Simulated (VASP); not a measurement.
# SrTiO3 (P4/mmm) in VASP: single point with r2SCAN

Aim: the single point of SrTiO3 with r2SCAN.

All numbers are computed with VASP 6.6.1; they aren't measurements. Logs are shortened: lines on timing, memory, paths and dates and some standing lists are left out, and cuts for length are marked.

### Step 1. The cell of the first run

The structure is tetragonal, space group P4/mmm (No. 123). The conventional cell has a = 4.056 Å, b = 4.056 Å, c = 3.869 Å, α = 90.00°, β = 90.00°, γ = 90.00°. Sr (site symmetry 4/mmm) has 12 O at 2.80 to 2.87 Å and 8 Ti at 3.46 Å within 3.7 Å. Ti (site symmetry 4/mmm) has 6 O at 1.93 to 2.03 Å within 2.6 Å. Within 2.6 Å of O (site symmetry 4/mmm) lie 2 Ti at 1.93 Å. O (site symmetry mmm) has 2 Ti at 2.03 Å and 4 Sr at 2.80 Å and 8 O at 2.80 to 2.87 Å within 2.9 Å.

### Step 2. Single point, r2SCAN

POSCAR reads:

```
SrTiO3
1.0
    4.0561869978      0.0000000000      0.0000000000
    0.0000000000      4.0561869978      0.0000000000
    0.0000000000      0.0000000000      3.8686714537
Sr Ti O
1 1 3
Direct
    0.0000000000      0.0000000000      0.0000000000
    0.5000000000      0.5000000000      0.5000000000
    0.5000000000      0.5000000000      0.0000000000
    0.5000000000      0.0000000000      0.5000000000
    0.0000000000      0.5000000000      0.5000000000
```

INCAR.step1 reads:

```
SYSTEM = SrTiO3
ALGO     = Normal         ! electronic algorithm
EDIFF    = 1E-5           ! SCF threshold, eV
ENCUT    = 660            ! plane-wave cutoff, eV
GGA      = PE             ! functional
GGA_COMPAT= .False.      
ISMEAR   = 0              ! smearing method
LASPH    = .True.         ! aspherical terms in the spheres
LCHARG   = .False.        ! write CHGCAR
LREAL    = .False.        ! projectors in reciprocal space
LWAVE    = .True.         ! write WAVECAR
NBANDS   = 28             ! bands
NELM     = 120            ! most SCF steps
PREC     = Accurate       ! precision mode
SIGMA    = 0.02           ! smearing width, eV
```

INCAR.step2 reads:

```
SYSTEM = SrTiO3
ALGO     = Normal         ! electronic algorithm
EDIFF    = 1E-6           ! SCF threshold, eV
ENCUT    = 660            ! plane-wave cutoff, eV
GGA_COMPAT= .False.      
ISIF     = 2              ! what is computed and relaxed
ISMEAR   = 0              ! smearing method
ISTART   = 1            
LASPH    = .True.         ! aspherical terms in the spheres
LCHARG   = .True.         ! write CHGCAR
LELF     = .True.         ! ELF
LMIXTAU  = .True.       
LREAL    = .False.        ! projectors in reciprocal space
LVHAR    = .True.       
LWAVE    = .False.        ! write WAVECAR
METAGGA  = R2SCAN         ! meta-GGA
NBANDS   = 28             ! bands
NELM     = 120            ! most SCF steps
PREC     = Accurate       ! precision mode
SIGMA    = 0.02           ! smearing width, eV
```

KPOINTS reads:

```
k-points
0
Gamma
  8 8 8
  0 0 0
```

Potentials or basis: VASP PAW PBE potentials, release 64 (Sr_sv, Ti_sv, O).

The run is started by

```sh
$ cat potpaw_PBE.64/Sr_sv/POTCAR potpaw_PBE.64/Ti_sv/POTCAR potpaw_PBE.64/O/POTCAR > POTCAR
$ cp INCAR.step1 INCAR
$ mpirun -np 1 vasp_std > vasp.out
$ cp INCAR.step2 INCAR
$ mpirun -np 1 vasp_std > vasp.out
```

OUTCAR:

```text
SYSTEM = SrTiO3
   EDIFF = 1E-6
   ENCUT = 660
   ISIF = 2
   ISMEAR = 0
   ISTART = 1
   LASPH = .True.
   LREAL = .False.
   METAGGA = R2SCAN
   NELM = 120
   PREC = Accurate

 ion  position               nearest neighbor table
   1  0.000  0.000  0.000-   4 2.80   5 2.80   4 2.80   5 2.80   5 2.80   5 2.80   4 2.80   4 2.80
                             3 2.87   3 2.87   3 2.87   3 2.87   2 3.46   2 3.46   2 3.46   2 3.46
   2  0.500  0.500  0.500-   3 1.93   3 1.93   5 2.03   4 2.03   4 2.03   5 2.03   1 3.46   1 3.46
                             1 3.46   1 3.46   1 3.46   1 3.46   1 3.46   1 3.46
   3  0.500  0.500  0.000-   2 1.93   2 1.93   1 2.87   1 2.87   1 2.87   1 2.87
   4  0.500  0.000  0.500-   2 2.03   2 2.03   1 2.80   1 2.80   1 2.80   1 2.80
   5  0.000  0.500  0.500-   2 2.03   2 2.03   1 2.80   1 2.80   1 2.80   1 2.80

  LATTYP: Found a simple tetragonal cell.
 ALAT       =     4.0561869978
 C/A-ratio  =     0.9537704883

  Lattice vectors:

 A1 = (   4.0561869978,   0.0000000000,   0.0000000000)
 A2 = (   0.0000000000,   4.0561869978,   0.0000000000)
 A3 = (   0.0000000000,   0.0000000000,   3.8686714537)

Analysis of symmetry for initial positions (statically):
=====================================================================
 Subroutine PRICEL returns:
 Original cell was already a primitive cell.

 Routine SETGRP: Setting up the symmetry group for a
 simple tetragonal supercell.

 Subroutine GETGRP returns: Found 16 space group operations
 (whereof 16 operations were pure point group operations)
 out of a pool of 16 trial point group operations.

The static configuration has the point symmetry D_4h.

Analysis of symmetry for dynamics (positions and initial velocities):
=====================================================================
 Subroutine PRICEL returns:
 Original cell was already a primitive cell.

 Routine SETGRP: Setting up the symmetry group for a
 simple tetragonal supercell.

 Subroutine GETGRP returns: Found 16 space group operations
 (whereof 16 operations were pure point group operations)
 out of a pool of 16 trial point group operations.

The dynamic configuration has the point symmetry D_4h.

 Subroutine INISYM returns: Found 16 space group operations
 (whereof 16 operations are pure point group operations),
 and found     1 'primitive' translations

----------------------------------------------------------------------------------------

                                     Primitive cell

  volume of cell :      63.6499

  direct lattice vectors                    reciprocal lattice vectors
     4.056186998  0.000000000  0.000000000     0.246536957  0.000000000  0.000000000
     0.000000000  4.056186998  0.000000000     0.000000000  0.246536957  0.000000000
     0.000000000  0.000000000  3.868671454     0.000000000  0.000000000  0.258486670

  length of vectors
     4.056186998  4.056186998  3.868671454     0.246536957  0.246536957  0.258486670

  position of ions in fractional coordinates (direct lattice)
     0.000000000  0.000000000  0.000000000
     0.500000000  0.500000000  0.500000000
     0.500000000  0.500000000  0.000000000
     0.500000000  0.000000000  0.500000000
     0.000000000  0.500000000  0.500000000

  ion indices of the primitive-cell ions
   primitive index   ion index
                 1           1
                 2           2
                 3           3
                 4           4
                 5           5

----------------------------------------------------------------------------------------

 KPOINTS: k-points

Automatic generation of k-mesh.
 Grid dimensions read from file:
 generate k-points for:    8    8    8

 Generating k-lattice:

  Cartesian coordinates                     Fractional coordinates (reciprocal lattice)
     0.030817120  0.000000000  0.000000000     0.125000000  0.000000000  0.000000000
     0.000000000  0.030817120  0.000000000     0.000000000  0.125000000  0.000000000
     0.000000000  0.000000000  0.032310834     0.000000000  0.000000000  0.125000000

  Length of vectors
     0.030817120  0.030817120  0.032310834

  Shift w.r.t. Gamma in fractional coordinates (k-lattice)
     0.000000000  0.000000000  0.000000000

 Subroutine IBZKPT returns following result:
 ===========================================

 Found     75 irreducible k-points:

 Following reciprocal coordinates:
            Coordinates               Weight
  0.000000  0.000000  0.000000      1.000000
  0.125000  0.000000  0.000000      4.000000
  0.250000  0.000000  0.000000      4.000000
  0.375000  0.000000  0.000000      4.000000
  0.500000  0.000000  0.000000      2.000000
  0.125000  0.125000  0.000000      4.000000
[... 16 lines left out ...]
  0.375000  0.125000  0.125000     16.000000
  0.500000  0.125000  0.125000      8.000000
 [... further k-points ...]
   k-points           NKPTS =     75   k-points in BZ     NKDIM =     75   number of bands    NBANDS=     28
   number of dos      NEDOS =    301   number of ions     NIONS =      5
   total plane-waves  NPLWV =  41472
   dimension x,y,z NGX =    36 NGY =   36 NGZ =   32
   dimension x,y,z NGXF=    72 NGYF=   72 NGZF=   64
   ions per type =               1   1   3
   NGX,Y,Z   is equivalent  to a cutoff of  14.75, 14.75, 13.75 a.u.
   NGXF,Y,Z  is equivalent  to a cutoff of  29.51, 29.51, 27.50 a.u.
 SYSTEM =  SrTiO3
   PREC   = accura    normal or accurate (medium, high low for compatibility)
   ISTART =      1    job   : 0-new  1-cont  2-samecut
   ICHARG =      0    charge: 1-file 2-atom 10-const
   ISPIN  =      1    spin polarized calculation?
   LNONCOLLINEAR =      F non collinear calculations
   LSORBIT =      F    spin-orbit coupling
   LASPH  =      T    aspherical Exc in radial PAW
   ENCUT  =  660.0 eV  48.51 Ry    6.96 a.u.   8.50  8.50  8.10*2*pi/ulx,y,z
   NELM   =    120;   NELMIN=  2; NELMDL=  0     # of ELM steps
   EDIFF  = 0.1E-05   stopping-criterion for ELM
   LREAL  =      F    real-space projection
   EDIFFG = 0.1E-04   stopping-criterion for IOM
   NSW    =      0    number of steps for IOM
   IBRION =     -1    ionic relax: 0-MD 1-quasi-New 2-CG
   NFREE  =      0    steps in history (QN), initial steepest desc. (CG)
   ISIF   =      2    stress and relaxation
   ISYM   =      2    0-nonsym 1-usesym 2-fastsym
   POTIM  = 0.5000    time-step for ionic-motion
   TEBEG  =    0.0;   TEEND  =   0.0 temperature during run
   PSTRESS=    0.0 pullay stress
   NELECT =      40.0000    total number of electrons
   NUPDOWN=      -1.0000    fix difference up-down
   EMIN   =  10.00;   EMAX   =-10.00  energy-range for DOS
   EFERMI =   0.00;   METHOD = LEGACY
   ISMEAR =     0;   SIGMA  =   0.02  broadening in eV -4-tet -1-fermi 0-gaus
   EFERMI_NEDOS =   21; number of points for ismear=-14 and -15
   IALGO  =     38    algorithm
   IMIX   =      4    mixing-type and parameters
     AMIX     =   0.40;   BMIX     =  1.00
     AMIX_MAG =   1.60;   BMIX_MAG =  1.00
  volume/ion in A,a.u.               =      12.73        85.91
  Fermi-wavevector in a.u.,A,eV,Ry     =   1.402261  2.649889 26.753630  1.966336
  Thomas-Fermi vector in A             =   2.525040
   LORBIT       =      0    0 simple, 1 ext, 2 COOP (PROOUT), +10 PAW based schemes
   METAGGA = R2SCAN    functional components
   LHFCALC =     F    Hartree Fock is set to
   AEXX    =    0.0000 exact exchange contribution
   IVDW    =     0    specifies the selected vdW correction
   LEPSILON=     F    determine dielectric tensor
   LRPA    =     F    only Hartree local field effects (RPA)
 non-spin polarized calculation
 Gauss-broadening in eV      SIGMA  =   0.02
  energy-cutoff  :      660.00
  volume of cell :       63.65
 maximum number of plane-waves:      2478
 NGX is ok and might be reduce to    36

 number of electron      39.9999994 magnetization

 Free energy of the ion-electron system (eV)
  ---------------------------------------------------
  ext. energy  EPLUGINS =         0.00000000
  ---------------------------------------------------
  free energy    TOTEN  =       -63.17148735 eV

  energy without entropy =      -63.17148735  energy(sigma->0) =      -63.17148735

 E-fermi :   3.4394     XC(G=0): -11.5541

 val. band max:        3.3317949987   @ k =   0.5000   0.5000   0.5000
 cond. band min:       5.3958082473   @ k =   0.0000   0.0000   0.0000
 fundamental gap:      2.0640132486
 Fermi energy:         3.4393535513

 k-point     1 :       0.0000    0.0000    0.0000
  band No.  band energies     occupation
      1     -55.6488      2.00000
      2     -30.8281      2.00000
      3     -30.7945      2.00000
      4     -30.7945      2.00000
      5     -30.7656      2.00000
      6     -14.9189      2.00000
[... 20 lines left out ...]
     27       9.4323      0.00000
     28       9.8322      0.00000

 k-point     2 :       0.1250    0.0000    0.0000
  band No.  band energies     occupation
      1     -55.6487      2.00000
      2     -30.8278      2.00000
      3     -30.8200      2.00000
      4     -30.7943      2.00000
      5     -30.7448      2.00000
      6     -14.9278      2.00000
[... 20 lines left out ...]
     27       9.6529      0.00000
     28      10.1668      0.00000

 k-point     3 :       0.2500    0.0000    0.0000
  band No.  band energies     occupation
      1     -55.6484      2.00000
      2     -30.8550      2.00000
      3     -30.8273      2.00000
      4     -30.7937      2.00000
      5     -30.7213      2.00000
      6     -14.9704      2.00000
[... 20 lines left out ...]
     27      10.2011      0.00000
     28      11.1238      0.00000

 k-point     4 :       0.3750    0.0000    0.0000
  band No.  band energies     occupation
      1     -55.6481      2.00000
      2     -30.8817      2.00000
      3     -30.8267      2.00000
      4     -30.7931      2.00000
      5     -30.7059      2.00000
      6     -15.0340      2.00000
[... 578 lines left out ...]
     27      10.6120      0.00000
     28      11.2419      0.00000

 k-point    23 :       0.3750    0.1250    0.1250
  band No.  band energies     occupation
      1     -55.6477      2.00000
      2     -30.8716      2.00000
      3     -30.8390      2.00000
      4     -30.8003      2.00000
      5     -30.7102      2.00000
      6     -14.8880      2.00000
[... 20 lines left out ...]
     27      11.1573      0.00000
     28      12.0391      0.00000

 k-point    24 :       0.5000    0.1250    0.1250
  band No.  band energies     occupation
      1     -55.6475      2.00000
      2     -30.8796      2.00000
      3     -30.8390      2.00000
      4     -30.7994      2.00000
      5     -30.7076      2.00000
      6     -14.9067      2.00000
[... 20 lines left out ...]
     27      11.3882      0.00000
     28      12.3042      0.00000

 [... further k-points ...]

------------------------ aborting loop because EDIFF is reached ----------------------------------------

  FORCE on cell =-STRESS in cart. coord.  units (eV):
  Direction    XX          YY          ZZ          XY          YZ          ZX
  --------------------------------------------------------------------------------------
  -------------------------------------------------------------------------------------
  Total       -5.0775007     -5.0775007     -1.2920540      0.0000000      0.0000000      0.0000000
  in kB     -127.8093978   -127.8093978    -32.5232149      0.0000000      0.0000000      0.0000000
  external PRESSURE =     -96.0473368 kB  Pullay stress =       0.0000000 kB

 VOLUME and BASIS-vectors are now :
 -----------------------------------------------------------------------------
  energy-cutoff  :      660.00
  volume of cell :       63.65
      direct lattice vectors                 reciprocal lattice vectors
     4.056186998  0.000000000  0.000000000     0.246536957  0.000000000  0.000000000
     0.000000000  4.056186998  0.000000000     0.000000000  0.246536957  0.000000000
     0.000000000  0.000000000  3.868671454     0.000000000  0.000000000  0.258486670

 POSITION                                       TOTAL-FORCE (eV/Angst)
 -----------------------------------------------------------------------------------
      0.00000      0.00000      0.00000         0.000000      0.000000      0.000000
      2.02809      2.02809      1.93434         0.000000      0.000000      0.000000
      2.02809      2.02809      0.00000         0.000000      0.000000      0.000000
      2.02809      0.00000      1.93434         0.000000      0.000000      0.000000
      0.00000      2.02809      1.93434         0.000000      0.000000      0.000000
 -----------------------------------------------------------------------------------
    total drift:                                0.000000      0.000000      0.000000

  FREE ENERGIE OF THE ION-ELECTRON SYSTEM (eV)
  ---------------------------------------------------
  free  energy   TOTEN  =       -63.1714873548 eV

  energy  without entropy=      -63.1714873548  energy(sigma->0) =      -63.17148735
```

It took 16 min on 1 thread of Oxide Virtual Turin-like, shared host; peak memory 0.3 GiB.

What came out:

* Free energy: -63.1715 eV
* Pressure: -9.6 GPa
* Band gap on the k mesh: 2.06 eV (least direct gap 2.48 eV)

Stress tensor (GPa, compression positive):
```
-12.78   0.00   0.00
  0.00 -12.78   0.00
  0.00   0.00  -3.25
```

Levels at points of the mesh, in eV from the valence-band top:
| k point | band 18 | band 19 | band 20 | band 21 | band 22 | band 23 |
| --- | --- | --- | --- | --- | --- | --- |
| (0.00, 0.00, 0.00) | -0.43 | -0.43 | -0.41 | 2.06 | 2.14 | 2.14 |
| (0.50, 0.00, 0.00) | -1.82 | -0.78 | -0.75 | 2.26 | 3.66 | 3.68 |
| (0.50, 0.50, 0.00) | -1.74 | -1.74 | -0.18 | 3.68 | 3.68 | 4.10 |
| (0.00, 0.00, 0.50) | -1.83 | -0.80 | -0.80 | 2.23 | 3.95 | 4.10 |
| (0.50, 0.00, 0.50) | -1.46 | -1.46 | -0.09 | 3.67 | 4.10 | 4.39 |
| (0.50, 0.50, 0.50) | -0.07 | 0.00 | 0.00 | 4.28 | 4.55 | 4.55 |

Caveat: the stress differs along the axes, from -13 to -3 GPa; the PAW data sets were made with another functional, which shifts forces and pressure a little.
